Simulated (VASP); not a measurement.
# Ti3Al (Pm) in VASP: single point with LDA

Aim: the single point of Ti3Al with LDA.

Program: VASP 6.6.1. These are calculated values, not measurements. Logs are shortened: lines on timing, memory, paths and dates and some standing lists are left out, and cuts for length are marked.

## Step 1: The cell of the first run

Symmetry: Pm, No. 6, monoclinic system. The conventional cell has a = 2.861 Å, b = 9.051 Å, c = 2.861 Å, α = 90.00°, β = 120.00°, γ = 90.00°. Within 3.5 Å of Ti (site symmetry m) lie 12 Ti at 2.65 to 2.90 Å. Within 3.5 Å of Ti (site symmetry 1) lie 9 Ti at 2.65 to 2.90 Å and 3 Al at 2.80 to 2.83 Å. Al (site symmetry m) has 6 Ti at 2.80 to 2.83 Å and 6 Al at 2.86 Å within 3.7 Å.

## Step 2: Single point, LDA (atoms displaced along several vibrational modes)

INCAR

```
PREC = Accurate ; ENCUT = 520
EDIFF = 1E-6 ; ISMEAR = 0
SIGMA = 0.15 ; LREAL = False
LASPH = True ; NELM = 60
ALGO = Fast ; ISIF = 2
LWAVE = False ; LCHARG = False
GGA = CA ; NBANDS = 28
```

KPOINTS

```
regular mesh
0
Gamma
  15 15 6
```

POSCAR

```
Ti3Al
1.0
    2.8609400907      0.0000000000      0.0000000000
   -1.4304700453      2.4776467973      0.0000000000
    0.0000000000      0.0000000000      9.0513401041
Ti Al
3 1
Direct
    0.6471661659      0.3866096922      0.0000000000
    0.3400890916      0.6482095918      0.7515223620
    0.3400890916      0.6482095918      0.2484776380
    0.6772915133      0.3043057125      0.5000000000
```

Potentials or basis: VASP PAW LDA potentials, release 64 (Ti_sv, Al).

The run is started by

```bash
cat potpaw_LDA.64/Ti_sv/POTCAR potpaw_LDA.64/Al/POTCAR > POTCAR
mpirun -np 1 vasp_std > vasp.out
```

OUTCAR:

```text
PREC = Accurate
   ENCUT = 520
   EDIFF = 1E-6
   ISMEAR = 0
   LREAL = False
   LASPH = True
   NELM = 60
   ISIF = 2
   GGA = CA

 ion  position               nearest neighbor table
   1  0.647  0.387  0.000-   2 2.65   3 2.65   2 2.84   3 2.84   2 2.90   3 2.90
   2  0.340  0.648  0.752-   1 2.65   4 2.80   4 2.81   4 2.83   1 2.84   1 2.90
   3  0.340  0.648  0.248-   1 2.65   4 2.80   4 2.81   4 2.83   1 2.84   1 2.90
   4  0.677  0.304  0.500-   2 2.80   3 2.80   2 2.81   3 2.81   2 2.83   3 2.83

  LATTYP: Found a hexagonal cell.
 ALAT       =     2.8609400907
 C/A-ratio  =     3.1637642933

  Lattice vectors:

 A1 = (   2.8609400907,   0.0000000000,   0.0000000000)
 A2 = (  -1.4304700453,   2.4776467973,   0.0000000000)
 A3 = (   0.0000000000,   0.0000000000,   9.0513401041)

Analysis of symmetry for initial positions (statically):
=====================================================================
 Subroutine PRICEL returns:
 Original cell was already a primitive cell.

 Routine SETGRP: Setting up the symmetry group for a
 hexagonal supercell.

 Subroutine GETGRP returns: Found  2 space group operations
 (whereof  2 operations were pure point group operations)
 out of a pool of 24 trial point group operations.

The static configuration has the point symmetry C_1h.

Analysis of symmetry for dynamics (positions and initial velocities):
=====================================================================
 Subroutine PRICEL returns:
 Original cell was already a primitive cell.

 Routine SETGRP: Setting up the symmetry group for a
 hexagonal supercell.

 Subroutine GETGRP returns: Found  2 space group operations
 (whereof  2 operations were pure point group operations)
 out of a pool of 24 trial point group operations.

The dynamic configuration has the point symmetry C_1h.

 Subroutine INISYM returns: Found  2 space group operations
 (whereof  2 operations are pure point group operations),
 and found     1 'primitive' translations

----------------------------------------------------------------------------------------

                                     Primitive cell

  volume of cell :      64.1595

  direct lattice vectors                    reciprocal lattice vectors
     2.860940091  0.000000000  0.000000000     0.349535456  0.201804390  0.000000000
    -1.430470045  2.477646797  0.000000000     0.000000000  0.403608780  0.000000000
     0.000000000  0.000000000  9.051340104     0.000000000  0.000000000  0.110480878

  length of vectors
     2.860940091  2.860940091  9.051340104     0.403608780  0.403608780  0.110480878

  position of ions in fractional coordinates (direct lattice)
     0.647166166  0.386609692  0.000000000
     0.340089092  0.648209592  0.751522362
     0.340089092  0.648209592  0.248477638
     0.677291513  0.304305713  0.500000000

  ion indices of the primitive-cell ions
   primitive index   ion index
                 1           1
                 2           2
                 3           3
                 4           4

----------------------------------------------------------------------------------------

 KPOINTS: regular mesh

Automatic generation of k-mesh.
 Grid dimensions read from file:
 generate k-points for:   15   15    6

 Generating k-lattice:

  Cartesian coordinates                     Fractional coordinates (reciprocal lattice)
     0.023302364  0.013453626  0.000000000     0.066666667  0.000000000  0.000000000
     0.000000000  0.026907252  0.000000000     0.000000000  0.066666667  0.000000000
     0.000000000  0.000000000  0.018413480     0.000000000  0.000000000  0.166666667

  Length of vectors
     0.026907252  0.026907252  0.018413480

  Shift w.r.t. Gamma in fractional coordinates (k-lattice)
     0.000000000  0.000000000  0.000000000

 Subroutine IBZKPT returns following result:
 ===========================================

 Found    452 irreducible k-points:

 Following reciprocal coordinates:
            Coordinates               Weight
  0.000000  0.000000  0.000000      1.000000
  0.066667  0.000000  0.000000      2.000000
  0.000000  0.066667  0.000000      2.000000
 -0.066667  0.066667  0.000000      2.000000
  0.133333  0.000000  0.000000      2.000000
  0.000000  0.133333  0.000000      2.000000
[... 16 lines left out ...]
  0.066667  0.066667  0.000000      2.000000
 -0.066667  0.133333  0.000000      2.000000
 [... further k-points ...]
   k-points           NKPTS =    452   k-points in BZ     NKDIM =    452   number of bands    NBANDS=     28
   number of dos      NEDOS =    301   number of ions     NIONS =      4
   total plane-waves  NPLWV =  40320
   dimension x,y,z NGX =    24 NGY =   24 NGZ =   70
   dimension x,y,z NGXF=    48 NGYF=   48 NGZF=  140
   ions per type =               3   1
   NGX,Y,Z   is equivalent  to a cutoff of  13.95, 13.95, 12.86 a.u.
   NGXF,Y,Z  is equivalent  to a cutoff of  27.89, 27.89, 25.71 a.u.
 SYSTEM =  unknown system
   PREC   = accura    normal or accurate (medium, high low for compatibility)
   ISTART =      0    job   : 0-new  1-cont  2-samecut
   ICHARG =      2    charge: 1-file 2-atom 10-const
   ISPIN  =      1    spin polarized calculation?
   LNONCOLLINEAR =      F non collinear calculations
   LSORBIT =      F    spin-orbit coupling
   LASPH  =      T    aspherical Exc in radial PAW
   ENCUT  =  520.0 eV  38.22 Ry    6.18 a.u.   5.32  5.32 16.83*2*pi/ulx,y,z
   NELM   =     60;   NELMIN=  2; NELMDL= -5     # of ELM steps
   EDIFF  = 0.1E-05   stopping-criterion for ELM
   LREAL  =      F    real-space projection
[... 7 lines left out ...]
   TEBEG  =    0.0;   TEEND  =   0.0 temperature during run
   PSTRESS=    0.0 pullay stress
   NELECT =      39.0000    total number of electrons
   NUPDOWN=      -1.0000    fix difference up-down
   EMIN   =  10.00;   EMAX   =-10.00  energy-range for DOS
   EFERMI =   0.00;   METHOD = LEGACY
   ISMEAR =     0;   SIGMA  =   0.15  broadening in eV -4-tet -1-fermi 0-gaus
   EFERMI_NEDOS =   21; number of points for ismear=-14 and -15
   IALGO  =     68    algorithm
   IMIX   =      4    mixing-type and parameters
     AMIX     =   0.40;   BMIX     =  1.00
     AMIX_MAG =   1.60;   BMIX_MAG =  1.00
  volume/ion in A,a.u.               =      16.04       108.24
  Fermi-wavevector in a.u.,A,eV,Ry     =   1.386786  2.620645 26.166378  1.923175
  Thomas-Fermi vector in A             =   2.511069
   LORBIT       =      0    0 simple, 1 ext, 2 COOP (PROOUT), +10 PAW based schemes
   GGA     = CA    functional components
   LHFCALC =     F    Hartree Fock is set to
   AEXX    =    0.0000 exact exchange contribution
   IVDW    =     0    specifies the selected vdW correction
   LEPSILON=     F    determine dielectric tensor
   LRPA    =     F    only Hartree local field effects (RPA)
 non-spin polarized calculation
 RMM-DIIS sequential band-by-band and
 Gauss-broadening in eV      SIGMA  =   0.15
  energy-cutoff  :      520.00
  volume of cell :       64.16
 maximum number of plane-waves:      1756
 NGX is ok and might be reduce to    24

 number of electron      39.0000003 magnetization

 Free energy of the ion-electron system (eV)
  ---------------------------------------------------
  ext. energy  EPLUGINS =         0.00000000
  ---------------------------------------------------
  free energy    TOTEN  =       -30.31621197 eV

  energy without entropy =      -30.27014957  energy(sigma->0) =      -30.29318077

 E-fermi :   8.4249     XC(G=0): -11.7432

 val. band max:        8.4235837002   @ k =  -0.2667   0.4000   0.0000
 cond. band min:       8.4283253748   @ k =  -0.3333   0.2667   0.0000
 fundamental gap:      0.0047416746
 Fermi energy:         8.4248541841

 k-point     1 :       0.0000    0.0000    0.0000
  band No.  band energies     occupation
      1     -47.4562      2.00000
      2     -47.3989      2.00000
      3     -47.2930      2.00000
      4     -24.4460      2.00000
      5     -24.1248      2.00000
      6     -23.7300      2.00000
[... 20 lines left out ...]
     27      11.0063      0.00000
     28      11.2278      0.00000

 k-point     2 :       0.0667    0.0000    0.0000
  band No.  band energies     occupation
      1     -47.4505      2.00000
      2     -47.3945      2.00000
      3     -47.2898      2.00000
      4     -24.4370      2.00000
      5     -24.1245      2.00000
      6     -23.7490      2.00000
[... 20 lines left out ...]
     27      10.9647      0.00000
     28      11.1977      0.00000

 k-point     3 :       0.0000    0.0667    0.0000
  band No.  band energies     occupation
      1     -47.4507      2.00000
      2     -47.3945      2.00000
      3     -47.2897      2.00000
      4     -24.4376      2.00000
      5     -24.1236      2.00000
      6     -23.7460      2.00000
[... 20 lines left out ...]
     27      10.9574      0.00000
     28      11.2015      0.00000

 k-point     4 :      -0.0667    0.0667    0.0000
  band No.  band energies     occupation
      1     -47.4501      2.00000
      2     -47.3945      2.00000
      3     -47.2902      2.00000
      4     -24.4359      2.00000
      5     -24.1262      2.00000
      6     -23.7571      2.00000
[... 20 lines left out ...]
     27      10.9094      0.00000
     28      11.2444      0.00000

 k-point     5 :       0.1333    0.0000    0.0000
  band No.  band energies     occupation
      1     -47.4343      2.00000
      2     -47.3819      2.00000
      3     -47.2809      2.00000
      4     -24.4115      2.00000
      5     -24.1265      2.00000
      6     -23.8145      2.00000
[... 20 lines left out ...]
     27      10.8425      0.00000
     28      11.1346      0.00000

 k-point     6 :       0.0000    0.1333    0.0000
  band No.  band energies     occupation
      1     -47.4350      2.00000
      2     -47.3819      2.00000
      3     -47.2801      2.00000
      4     -24.4139      2.00000
      5     -24.1226      2.00000
      6     -23.8078      2.00000
[... 463 lines left out ...]
      5     -24.3735      2.00000
      6     -24.2418      2.00000
[... 20 lines left out ...]
     27      12.0923      0.00000
     28      12.3778      0.00000

 k-point    22 :      -0.4667    0.4667    0.0000
  band No.  band energies     occupation
      1     -47.2983      2.00000
      2     -47.2958      2.00000
      3     -47.2450      2.00000
      4     -24.4061      2.00000
      5     -24.4009      2.00000
      6     -24.2664      2.00000
[... 20 lines left out ...]
     27      12.0882      0.00000
     28      12.3224      0.00000

 k-point    23 :       0.0667    0.0667    0.0000
  band No.  band energies     occupation
      1     -47.4402      2.00000
      2     -47.3860      2.00000
      3     -47.2831      2.00000
      4     -24.4219      2.00000
      5     -24.1216      2.00000
      6     -23.7805      2.00000
[... 20 lines left out ...]
     27      10.8683      0.00000
     28      11.1384      0.00000

 k-point    24 :      -0.0667    0.1333    0.0000
  band No.  band energies     occupation
      1     -47.4392      2.00000
      2     -47.3859      2.00000
      3     -47.2840      2.00000
      4     -24.4188      2.00000
      5     -24.1270      2.00000
      6     -23.7982      2.00000
[... 20 lines left out ...]
     27      10.8335      0.00000
     28      11.1885      0.00000

 [... further k-points ...]
[... 5 lines left out ...]
  --------------------------------------------------------------------------------------
  -------------------------------------------------------------------------------------
  Total        0.1975386     -0.5392465     -0.0545913     -0.4489717      0.0000000      0.0000000
  in kB        4.9328918    -13.4659455     -1.3632415    -11.2116235      0.0000000      0.0000000
  external PRESSURE =      -3.2987651 kB  Pullay stress =       0.0000000 kB

 VOLUME and BASIS-vectors are now :
 -----------------------------------------------------------------------------
  energy-cutoff  :      520.00
  volume of cell :       64.16
      direct lattice vectors                 reciprocal lattice vectors
     2.860940091  0.000000000  0.000000000     0.349535456  0.201804390  0.000000000
    -1.430470045  2.477646797  0.000000000     0.000000000  0.403608780  0.000000000
     0.000000000  0.000000000  9.051340104     0.000000000  0.000000000  0.110480878

 POSITION                                       TOTAL-FORCE (eV/Angst)
 -----------------------------------------------------------------------------------
      1.29847      0.95788      0.00000         0.229975     -0.191822      0.000000
      0.04573      1.60603      6.80228        -0.094821      0.069539      0.017072
      0.04573      1.60603      2.24906        -0.094821      0.069539     -0.017072
      1.50239      0.75396      4.52567        -0.040332      0.052744      0.000000
 -----------------------------------------------------------------------------------
    total drift:                               -0.000233     -0.000093      0.000000

  FREE ENERGIE OF THE ION-ELECTRON SYSTEM (eV)
  ---------------------------------------------------
  free  energy   TOTEN  =       -30.3162119700 eV

  energy  without entropy=      -30.2701495702  energy(sigma->0) =      -30.29318077
```

It took 22 min on 1 thread of Intel Xeon 6975P-C (Granite Rapids), shared host; peak memory 0.68 GiB.

What came out:

* Free energy: -30.3162 eV
* Pressure: -0.3 GPa
* Largest force: 0.299 eV/Å
* Band gap on the k mesh: zero (an odd number of electrons rules out a gap without spin polarisation)

Forces in eV/Å, atoms in the order of the input:
```
Ti   0.230 -0.192  0.000
Ti  -0.095  0.070  0.017
Ti  -0.095  0.070 -0.017
Al  -0.040  0.053  0.000
```

Stress tensor (GPa, compression positive):
```
 0.49 -1.12  0.00
-1.12 -1.35  0.00
 0.00  0.00 -0.14
```

Caveat: the cell differs from its parent crystal (atoms displaced along several vibrational modes).
